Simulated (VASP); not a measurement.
**VOsC6N6: single point with PBE**

VOsC6N6:

```
V Os C N
1.0
     0.00000    5.21366    5.21366
     5.21366    0.00000    5.21366
     5.21366    5.21366    0.00000
V Os C N
1 1 6 6
Direct
  0.00000 0.00000 0.00000
  0.50000 0.50000 0.50000
  0.80246 0.19754 0.19754
  0.19754 0.80246 0.19754
  0.19754 0.19754 0.80246
  0.19754 0.80246 0.80246
  0.80246 0.19754 0.80246
  0.80246 0.80246 0.19754
  0.68998 0.31002 0.31002
  0.31002 0.68998 0.31002
  0.31002 0.31002 0.68998
  0.31002 0.68998 0.68998
  0.68998 0.31002 0.68998
  0.68998 0.68998 0.31002
```

| Property | Result |
| --- | --- |
| Program | VASP 6.6.1 |
| Task | single point |
| Functional | PBE |
| Potentials or basis | VASP PAW PBE potentials, release 64 (V_sv, Os, C, N) |
| Cutoff | 520 eV |
| k mesh | 4 × 4 × 4 |
| Occupations | gaussian, width 0.1 eV |
| Spin | collinear spin, ferromagnetic start |
| Starting moments | [2.0, 1.0, 0.0, 0.0, 0.0, 0.0, 0.0, 0.0, 0.0, 0.0, 0.0, 0.0, 0.0, 0.0] μB |

- Pressure: 0.9 GPa
- Largest force: 0.331 eV/Å
- Band gap on the k mesh: zero (filled and empty bands overlap)
- Net moment: 1.00 μB per cell
- Site moments: V +1.26; Os -0.45; C -0.04; N +0.04 μB
- Valence electrons inside the program's atomic spheres: V 11.54; Os 7.63; C 2.58; N 3.92

Forces on the atoms (eV/Å):
```
V    0.000  0.000  0.000
Os   0.000  0.000  0.000
C   -0.331  0.000  0.000
C    0.000 -0.331  0.000
C    0.000  0.000 -0.331
C    0.331  0.000  0.000
C    0.000  0.331  0.000
C    0.000  0.000  0.331
N    0.185  0.000  0.000
N    0.000  0.185  0.000
N    0.000  0.000  0.185
N   -0.185  0.000  0.000
N    0.000 -0.185  0.000
N    0.000  0.000 -0.185
```

Levels at points of the mesh, in eV from the Fermi level:
Spin up:
| k point | band 33 | band 34 | band 35 | band 36 | band 37 | band 38 | band 39 | band 40 | band 41 | band 42 |
| --- | --- | --- | --- | --- | --- | --- | --- | --- | --- | --- |
| (0.00, 0.00, 0.00) | -2.83 | -2.83 | -1.49 | -1.49 | -1.49 | 0.80 | 0.80 | 0.80 | 3.88 | 3.88 |
| (0.50, 0.00, 0.00) | -2.76 | -2.76 | -0.24 | -0.24 | -0.23 | -0.23 | -0.17 | -0.17 | 4.33 | 4.33 |
| (0.50, 0.50, 0.00) | -2.74 | -2.55 | -1.49 | -0.01 | -0.01 | 0.01 | 0.01 | 0.80 | 3.89 | 4.16 |
Spin down:
```
           k point  band 35  band 36  band 37  band 38  band 39  band 40
(0.00, 0.00, 0.00)    -1.35    -1.35    -1.35     1.62     1.62     1.62
(0.50, 0.00, 0.00)    -0.50    -0.50    -0.48     0.83     0.92     0.92
(0.50, 0.50, 0.00)    -1.35    -0.27    -0.27     1.14     1.14     1.62
```

Run time: 6.3 min on 1 thread of Intel(R) Xeon(R) 6975P-C (Granite Rapids), on a shared host, peak memory 0.68 GiB.

Caveat: spin-orbit coupling is left out, which moves the levels of the heavy elements. With open d or f shells a metallic result of PBE can be an artefact of self-interaction; +U or a hybrid may open a gap.
